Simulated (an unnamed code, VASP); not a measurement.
Given: the input of a run of VASP 6.6.1 on CuO.

File INCAR:

```
SYSTEM = CuO
  PREC = Accurate
  ENCUT = 600
  EDIFF = 1E-7
  ISMEAR = -1
  SIGMA = 0.05
  LREAL = .FALSE.
  LASPH = .TRUE.
  NELM = 80
  ALGO = Normal
  ISIF = 3
  LWAVE = .FALSE.
  LCHARG = .FALSE.
  GGA = RP
  IBRION = 2
  NSW = 60
  EDIFFG = -0.01
```

Contents of KPOINTS:

```
Automatic mesh
0
G
  10 10 5
  0 0 0
```

The input POSCAR:

```
CuO
1.0
    2.3418500000     -1.7113000000      0.0000000000
    2.3418500000      1.7113000000      0.0000000000
   -0.8500274268      0.0000000000      5.0578693947
Cu O
2 2
Direct
    0.5000000000      0.0000000000      0.5000000000
    0.0000000000      0.5000000000      0.0000000000
    0.4184000000      0.5816000000      0.7500000000
    0.5816000000      0.4184000000      0.2500000000
```

Potentials or basis: VASP PAW PBE potentials, release 64 (Cu, O).

Command:

```bash
$ cat potpaw_PBE.64/Cu/POTCAR potpaw_PBE.64/O/POTCAR > POTCAR
$ mpirun -np 1 vasp_std > vasp.out
```

Task: Translate it to the unnamed code. Potentials there: unnamed-code PAW.

Result: As run (the cutoff follows the program's own potentials):

Contents of input.yaml:

```yaml
crystal:
  lattice:
    - [2.34185, -1.7113, 0.0]
    - [2.34185, 1.7113, 0.0]
    - [-0.8500274268, 0.0, 5.0578693947]
  atoms:
    - { symbol: Cu, position: [0.5, 0.0, 0.5] }
    - { symbol: Cu, position: [0.0, 0.5, 0.0] }
    - { symbol: O, position: [0.4184, 0.5816, 0.75] }
    - { symbol: O, position: [0.5816, 0.4184, 0.25] }
hamiltonian:
  xc: rpbe
  pseudopotentials: { kind: paw }
kpoints:
  mp_grid: { grid: [10, 10, 5] }
scf:
  occupations: { method: fermi_dirac, width: 0.05 }
output:
  forces: true
  stress: true
  eigenvalues: true
relax:
  f_tol: 0.01
  max_steps: 40
  cell: { stress_tol: 0.05 }
```

Potentials or basis: unnamed-code PAW.

Command:

```sh
$ dft run input.yaml --threads 2 --pin off --max-ram 5632MiB --backend cpu --events-out ev --progress --plain --runs-dir out
```

Both were run:

|  | VASP | unnamed code | unnamed code less VASP |
| --- | --- | --- | --- |
| gap on the k mesh at the Fermi level, each at its own relaxed structure (eV) | none | none | - |
| relaxed volume (Å³/atom) | 11.60 | 11.61 | +0.012 |
| relaxed length of the cell vector where the two differ most in proportion (Å) | 5.213 | 5.192 | -0.0213 |

VASP's potentials were made for PBE, not for RPBE. A gap of «none» marks a metal or a gap that the smearing closes. VASP's potentials hold 34 valence electrons a cell and the unnamed code's 50, so a difference there can come from the potentials and not from the codes.

Noted on the unnamed code's run: the plane-wave basis is chosen anew once the cell has moved, so the energies of steps on either side of that aren't comparable.

How long it took:

|  | VASP | unnamed code |
| --- | --- | --- |
| wall time | not given | 109 s |
| run on | 1 core | 2 threads |
| processor | Intel Xeon 6975P-C (Granite Rapids) | Arm Neoverse V2 |
| launch command | `mpirun -np 1 vasp_std > vasp.out` | `dft run input.yaml --threads 2 --pin off --max-ram 5632MiB --backend cpu --events-out ev --progress --plain --runs-dir out` |

Each time is that of a single run on a shared host, so it is rough. The unnamed code's time covers its whole relaxation, of 22 steps. The unnamed code was a development build. These times show the scale of the cost.
